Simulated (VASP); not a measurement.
# B16HN16 (a cell with a defect) in VASP: relaxation of the atoms with PBE+D3(BJ)

Aim: the relaxation of the atoms of B16HN16 (a cell with a defect) with PBE+D3(BJ).

Program: VASP 6.6.1. These are calculated values, not measurements. Logs are shortened: lines on timing, memory, paths and dates and some standing lists are left out, and cuts for length are marked.

### 1 The cell of the first run

The cell holds a defect, 33 atoms: a = 6.660 Å, b = 6.660 Å, c = 6.660 Å, α = 97.63°, β = 97.63°, γ = 97.63°.

### 2 Relaxation of the atoms, PBE+D3(BJ) (with an interstitial atom)

Contents of INCAR:

```
SYSTEM = B16HN16
PREC = Accurate ; ENCUT = 520
EDIFF = 1E-6 ; ISMEAR = 0
SIGMA = 0.02 ; LREAL = Auto
LASPH = .True. ; NELM = 80
ALGO = Normal ; ISIF = 2
LWAVE = .False. ; LCHARG = .False.
GGA = PE ; IVDW = 12
IBRION = 2 ; NSW = 80
EDIFFG = -0.02 ; NELECT = 128.0
KPAR = 2
```

Contents of KPOINTS:

```
Automatic mesh
0
Gamma
  2 2 2
  0.5 0.5 0.5
```

Contents of POSCAR:

```
B16HN16
1.0
   -5.0122276282      2.8938109704      3.2948837601
    0.0000000000     -5.7876219408      3.2948837600
    5.0122276282      2.8938109704      3.2948837601
B N H
16 16 1
Direct
    0.2496975441      0.7496975441      0.9996975441
    0.4996975441      0.4996975441      0.9996975441
    0.7496975441      0.2496975441      0.9996975441
    0.9996975441      0.7496975441      0.2496975441
    0.9996975441      0.9996975441      0.9996975441
    0.2496975441      0.4996975441      0.2496975441
    0.4996975441      0.2496975441      0.2496975441
    0.7496975441      0.7496975441      0.4996975441
    0.7496975441      0.9996975441      0.2496975441
    0.9996975441      0.4996975441      0.4996975441
    0.2496975441      0.2496975441      0.4996975441
    0.4996975441      0.7496975441      0.7496975441
    0.4996975441      0.9996975441      0.4996975441
    0.7496975441      0.4996975441      0.7496975441
    0.9996975441      0.2496975441      0.7496975441
    0.2496975441      0.9996975441      0.7496975441
    0.5827354559      0.0827354559      0.3327354559
    0.8327354559      0.8327354559      0.3327354559
    0.0827354559      0.5827354559      0.3327354559
    0.3327354559      0.0827354559      0.5827354559
    0.3327354559      0.3327354559      0.3327354559
    0.5827354559      0.8327354559      0.5827354559
    0.8327354559      0.5827354559      0.5827354559
    0.0827354559      0.0827354559      0.8327354559
    0.0827354559      0.3327354559      0.5827354559
    0.3327354559      0.8327354559      0.8327354559
    0.5827354559      0.5827354559      0.8327354559
    0.8327354559      0.0827354559      0.0827354559
    0.8327354559      0.3327354559      0.8327354559
    0.0827354559      0.8327354559      0.0827354559
    0.3327354559      0.5827354559      0.0827354559
    0.5827354559      0.3327354559      0.0827354559
    0.5180914692      0.5697905133      0.4228854247
```

Potentials or basis: VASP PAW PBE potentials, release 64 (B, N, H).

Launch:

```bash
$ cat potpaw_PBE.64/B/POTCAR potpaw_PBE.64/N/POTCAR potpaw_PBE.64/H/POTCAR > POTCAR
$ mpirun -np 2 vasp_std > vasp.out
```

OUTCAR:

```text
SYSTEM = B16HN16
   PREC = Accurate
   ENCUT = 520
   EDIFF = 1E-6
   ISMEAR = 0
   LREAL = Auto
   LASPH = .True.
   NELM = 80
   ISIF = 2
   GGA = PE
   IVDW = 12
   IBRION = 2
   NSW = 80
   EDIFFG = -0.02
   NELECT = 128.0
 IVDW          = 12

 ion  position               nearest neighbor table
   1  0.250  0.750  1.000-  26 1.45  30 1.45  31 1.45
   2  0.500  0.500  1.000-  27 1.45  31 1.45  32 1.45
   3  0.750  0.250  1.000-  29 1.45  32 1.45  28 1.45
   4  1.000  0.750  0.250-  18 1.45  30 1.45  19 1.45
   5  1.000  1.000  1.000-  24 1.45  28 1.45  30 1.45
   6  0.250  0.500  0.250-  19 1.45  31 1.45  21 1.45
[... 24 lines left out ...]
  31  0.333  0.583  0.083-   2 1.45   6 1.45   1 1.45
  32  0.583  0.333  0.083-   3 1.45   7 1.45   2 1.45
  33  0.518  0.570  0.423-

  LATTYP: Found a trigonal (rhomboedric) cell.
 ALAT       =     6.6597917927
 COS(alpha) =    -0.1328444049

  Lattice vectors:

 A1 = (  -5.0122276282,   2.8938109704,   3.2948837601)
 A2 = (   0.0000000000,  -5.7876219408,   3.2948837600)
 A3 = (   5.0122276282,   2.8938109704,   3.2948837601)

Analysis of symmetry for initial positions (statically):
=====================================================================
 Subroutine PRICEL returns:
 Original cell was already a primitive cell.

 Routine SETGRP: Setting up the symmetry group for a
 trigonal (rhombohedral) supercell.

 Subroutine GETGRP returns: Found  1 space group operations
 (whereof  1 operations were pure point group operations)
 out of a pool of 12 trial point group operations.

The static configuration has the point symmetry C_1 .

Analysis of symmetry for dynamics (positions and initial velocities):
=====================================================================
 Subroutine PRICEL returns:
 Original cell was already a primitive cell.

 Routine SETGRP: Setting up the symmetry group for a
 trigonal (rhombohedral) supercell.

 Subroutine GETGRP returns: Found  1 space group operations
 (whereof  1 operations were pure point group operations)
 out of a pool of 12 trial point group operations.

The dynamic configuration has the point symmetry C_1 .

 Subroutine INISYM returns: Found  1 space group operations
 (whereof  1 operations are pure point group operations),
 and found     1 'primitive' translations

----------------------------------------------------------------------------------------

                                     Primitive cell

  volume of cell :     286.7426
[... 125 lines left out ...]
   LNONCOLLINEAR =      F non collinear calculations
   LSORBIT =      F    spin-orbit coupling
   LASPH  =      T    aspherical Exc in radial PAW
   ENCUT  =  520.0 eV  38.22 Ry    6.18 a.u.  12.38 12.38 12.38*2*pi/ulx,y,z
   NELM   =     80;   NELMIN=  2; NELMDL= -5     # of ELM steps
   EDIFF  = 0.1E-05   stopping-criterion for ELM
   LREAL  =      T    real-space projection
   EDIFFG = -.2E-01   stopping-criterion for IOM
   NSW    =     80    number of steps for IOM
   IBRION =      2    ionic relax: 0-MD 1-quasi-New 2-CG
   NFREE  =      1    steps in history (QN), initial steepest desc. (CG)
   ISIF   =      2    stress and relaxation
   ISYM   =      2    0-nonsym 1-usesym 2-fastsym
   POTIM  = 0.5000    time-step for ionic-motion
   TEBEG  =    0.0;   TEEND  =   0.0 temperature during run
   PSTRESS=    0.0 pullay stress
   NELECT =     128.0000    total number of electrons
   NUPDOWN=      -1.0000    fix difference up-down
   EMIN   =  10.00;   EMAX   =-10.00  energy-range for DOS
   EFERMI =   0.00;   METHOD = LEGACY
   ISMEAR =     0;   SIGMA  =   0.02  broadening in eV -4-tet -1-fermi 0-gaus
   EFERMI_NEDOS =   21; number of points for ismear=-14 and -15
   IALGO  =     38    algorithm
   IMIX   =      4    mixing-type and parameters
     AMIX     =   0.40;   BMIX     =  1.00
     AMIX_MAG =   1.60;   BMIX_MAG =  1.00
  volume/ion in A,a.u.               =       8.69        58.64
  Fermi-wavevector in a.u.,A,eV,Ry     =   1.251163  2.364356 21.298697  1.565410
  Thomas-Fermi vector in A             =   2.385124
   LORBIT       =      0    0 simple, 1 ext, 2 COOP (PROOUT), +10 PAW based schemes
   GGA     = PE    functional components
   LHFCALC =     F    Hartree Fock is set to
   AEXX    =    0.0000 exact exchange contribution
   IVDW    =    12    specifies the selected vdW correction
   LEPSILON=     F    determine dielectric tensor
   LRPA    =     F    only Hartree local field effects (RPA)
 conjugate gradient relaxation of ions
 non-spin polarized calculation
 Gauss-broadening in eV      SIGMA  =   0.02
  energy-cutoff  :      520.00
  volume of cell :      286.74
 maximum number of plane-waves:      7728
 NGX is ok and might be reduce to    50

--------------------------------------- Ionic step        1  -------------------------------------------

 number of electron     128.0000028 magnetization

 Free energy of the ion-electron system (eV)
  ---------------------------------------------------
  ext. energy  EPLUGINS =         0.00000000
  ---------------------------------------------------
  free energy    TOTEN  =      -285.57937460 eV

  energy without entropy =     -285.57937460  energy(sigma->0) =     -285.57937460

------------------------ aborting loop because EDIFF is reached ----------------------------------------

 Edisp (eV)   -4.75006

 E8    (eV) :    -1.3825
[... 198 lines left out ...]
  FREE ENERGIE OF THE ION-ELECTRON SYSTEM (eV)
  ---------------------------------------------------
  free  energy   TOTEN  =      -290.5076888819 eV

  energy  without entropy=     -290.5076888819  energy(sigma->0) =     -290.50768888

[... ionic steps 4 to 53 ...]

--------------------------------------- Ionic step       54  -------------------------------------------

 number of electron     127.9999999 magnetization

------------------------ aborting loop because EDIFF is reached ----------------------------------------
[... 137 lines left out ...]
--------------------------------------- Ionic step       56  -------------------------------------------

 number of electron     127.9999999 magnetization

 Free energy of the ion-electron system (eV)
  ---------------------------------------------------
  ext. energy  EPLUGINS =         0.00000000
  ---------------------------------------------------
  free energy    TOTEN  =      -287.75729864 eV

  energy without entropy =     -287.75729864  energy(sigma->0) =     -287.75729864

 E-fermi :   2.3475     XC(G=0): -10.1200

 val. band max:        2.2027421669   @ k =   0.2500   0.2500  -0.2500
 cond. band min:       6.6205338984   @ k =   0.2500   0.2500   0.2500
 fundamental gap:      4.4177917316
 Fermi energy:         2.3474971076

 k-point     1 :       0.2500    0.2500    0.2500
  band No.  band energies     occupation
      1     -15.7652      2.00000
      2     -14.8247      2.00000
      3     -14.2150      2.00000
      4     -14.2145      2.00000
      5     -13.9669      2.00000
      6     -13.9501      2.00000
[... 305 lines left out ...]
     75       9.7865      0.00000
     76       9.8069      0.00000
 [bands above 76 left out]

------------------------ aborting loop because EDIFF is reached ----------------------------------------

 Edisp (eV)   -4.68430

 E8    (eV) :    -1.3670
[... 56 lines left out ...]
  FREE ENERGIE OF THE ION-ELECTRON SYSTEM (eV)
  ---------------------------------------------------
  free  energy   TOTEN  =      -292.4415953710 eV

  energy  without entropy=     -292.4415953710  energy(sigma->0) =     -292.44159537

 reached required accuracy - stopping structural energy minimisation
```

OSZICAR:

```text
N       E                     dE             d eps       ncg     rms          rms(c)
DAV:   1     0.666348788043E+03    0.66635E+03   -0.66618E+04   648   0.149E+03
DAV:   2    -0.253115867333E+03   -0.91946E+03   -0.87336E+03   828   0.337E+02
DAV:   3    -0.311735243068E+03   -0.58619E+02   -0.58124E+02   752   0.897E+01
DAV:   4    -0.312891911359E+03   -0.11567E+01   -0.11536E+01   752   0.134E+01
[... 476 lines left out ...]
       N       E                     dE             d eps       ncg     rms          rms(c)
DAV:   1    -0.287757283763E+03   -0.10374E-03   -0.25404E-02   648   0.614E-01    0.273E-02
DAV:   2    -0.287757304330E+03   -0.20567E-04   -0.35540E-04   736   0.740E-02    0.184E-02
DAV:   3    -0.287757298817E+03    0.55130E-05   -0.15073E-05   752   0.182E-02    0.848E-03
DAV:   4    -0.287757298638E+03    0.17818E-06   -0.57191E-06   704   0.908E-03
  56 F= -.29244160E+03 E0= -.29244160E+03  d E =-.113108E-03
```

CONTCAR:

```text
B16HN16
   1.00000000000000
    -5.0122276281999998    2.8938109704000001    3.2948837600999998
     0.0000000000000000   -5.7876219408000003    3.2948837599999998
     5.0122276281999998    2.8938109704000001    3.2948837600999998
  B               N               H
    16    16     1
Direct
     0.2469639910635410    0.7503178746045389    0.9941265325236245
     0.5009065227622737    0.5024603766645386    0.9975887822152710
     0.7498154817171149    0.2496060405118136    0.9951222371668421
     0.9970783260371330    0.7503486043354360    0.2441227014551098
     0.9968948595690090    0.9984632037064985    0.9940717754534156
     0.2504936352877857    0.5125015989186077    0.2476292889474549
[... 25 lines left out ...]
     0.5834318791911304    0.3343325243764194    0.0799079615555688
     0.4697248270116469    0.4721687204834890    0.4661515997043693

  0.00000000E+00  0.00000000E+00  0.00000000E+00
  0.00000000E+00  0.00000000E+00  0.00000000E+00
  0.00000000E+00  0.00000000E+00  0.00000000E+00
  0.00000000E+00  0.00000000E+00  0.00000000E+00
  0.00000000E+00  0.00000000E+00  0.00000000E+00
  0.00000000E+00  0.00000000E+00  0.00000000E+00
[... 25 lines left out ...]
  0.00000000E+00  0.00000000E+00  0.00000000E+00
  0.00000000E+00  0.00000000E+00  0.00000000E+00
```

Wall time 48 min (2 MPI ranks of Intel Xeon Platinum 8124M at 3.00GHz (Skylake/Cascade Lake), shared host); peak memory 0.43 GiB.

What came out:

```yaml
Free_energy: -292.4416 eV
Energy_gained_by_relaxing: 64.0 meV/atom
Ionic_steps: 56
Largest_force_after_relaxing: 0.017 eV/Å
Dispersion_energy_per_atom: -0.142 eV
```

Forces on the atoms (eV/Å):
```
B    0.007  0.004  0.003
B    0.000  0.001  0.001
B    0.003  0.011 -0.001
B   -0.002  0.004  0.001
B   -0.002 -0.005 -0.009
B    0.000 -0.015  0.002
B   -0.008  0.008 -0.003
B    0.005  0.001  0.001
B    0.000 -0.008 -0.002
B   -0.001 -0.002  0.005
B    0.006  0.001 -0.005
B   -0.003 -0.001  0.000
B   -0.001 -0.011  0.001
B    0.000  0.011 -0.006
B    0.000  0.010  0.003
B    0.004 -0.005  0.005
N    0.006 -0.003  0.004
N    0.003  0.001  0.004
N    0.001 -0.002  0.016
N   -0.005  0.000 -0.006
N   -0.001 -0.007  0.002
N    0.002 -0.009 -0.009
N   -0.003 -0.002 -0.002
N   -0.006  0.008 -0.002
N   -0.006  0.001 -0.003
N   -0.001  0.001  0.008
N    0.000 -0.001 -0.009
N   -0.004  0.008 -0.009
N    0.000  0.007 -0.003
N   -0.001 -0.004  0.002
N   -0.003 -0.004  0.010
N    0.003 -0.002  0.002
H    0.006  0.004  0.000
```

Step by step:
```tsv
step	energy change (eV)	largest force (eV/Å)	pressure (GPa)
1	0.0000	1.6628	-4.02
3	-0.1783	1.5311	-3.93
5	-0.3877	1.3757	-4.02
7	-0.7460	1.9574	-4.34
9	-1.0395	4.7489	-4.34
11	-1.2799	1.6201	-4.63
13	-1.4840	1.7433	-4.52
15	-1.6727	0.9382	-4.27
17	-1.7751	0.9711	-4.06
19	-1.8528	0.8139	-3.82
21	-1.9661	0.5562	-3.32
23	-2.0138	0.4111	-3.24
25	-2.0435	0.3672	-3.21
27	-2.0610	0.2390	-3.16
29	-2.0747	0.2727	-3.10
31	-2.0916	0.2636	-3.06
33	-2.1011	0.1681	-3.10
35	-2.1043	0.1194	-3.09
37	-2.1061	0.0702	-3.11
39	-2.1070	0.0812	-3.11
41	-2.1087	0.0499	-3.12
43	-2.1089	0.0816	-3.13
45	-2.1097	0.0726	-3.13
47	-2.1105	0.0535	-3.13
49	-2.1111	0.0537	-3.13
51	-2.1115	0.0453	-3.13
53	-2.1118	0.0353	-3.12
55	-2.1121	0.0224	-3.12
56	-2.1122	0.0165	-3.12
```

Final structure:
```
B N H
1.0
    -5.01223    2.89381    3.29488
     0.00000   -5.78762    3.29488
     5.01223    2.89381    3.29488
B N H
16 16 1
Direct
  0.24696 0.75032 0.99413
  0.50091 0.50246 0.99759
  0.74982 0.24961 0.99512
  0.99708 0.75035 0.24412
  0.99689 0.99846 0.99407
  0.25049 0.51250 0.24763
  0.51193 0.25286 0.24848
  0.75379 0.75526 0.49955
  0.74965 0.99936 0.24490
  0.00029 0.50228 0.49791
  0.25161 0.25310 0.50931
  0.50246 0.75528 0.75092
  0.50137 0.00232 0.49851
  0.75393 0.50438 0.75110
  0.99792 0.24954 0.74689
  0.24762 0.99925 0.74665
  0.58353 0.08434 0.33001
  0.83247 0.83395 0.32926
  0.08171 0.58382 0.32884
  0.33313 0.08461 0.58093
  0.36382 0.36541 0.36091
  0.58481 0.83624 0.58192
  0.83447 0.58602 0.58158
  0.08097 0.08262 0.82847
  0.08289 0.33443 0.58069
  0.33194 0.83377 0.82936
  0.58471 0.58631 0.83193
  0.83154 0.08286 0.07839
  0.83296 0.33438 0.83010
  0.08032 0.83213 0.07745
  0.33186 0.58401 0.07902
  0.58343 0.33433 0.07991
  0.46972 0.47217 0.46615
```

Caveat: the cell carries a net charge on a neutralising background, which shifts energy and pressure; the cell differs from its parent crystal (with an interstitial atom); the cell is charged against a uniform background, so pressure and absolute levels hang on convention.
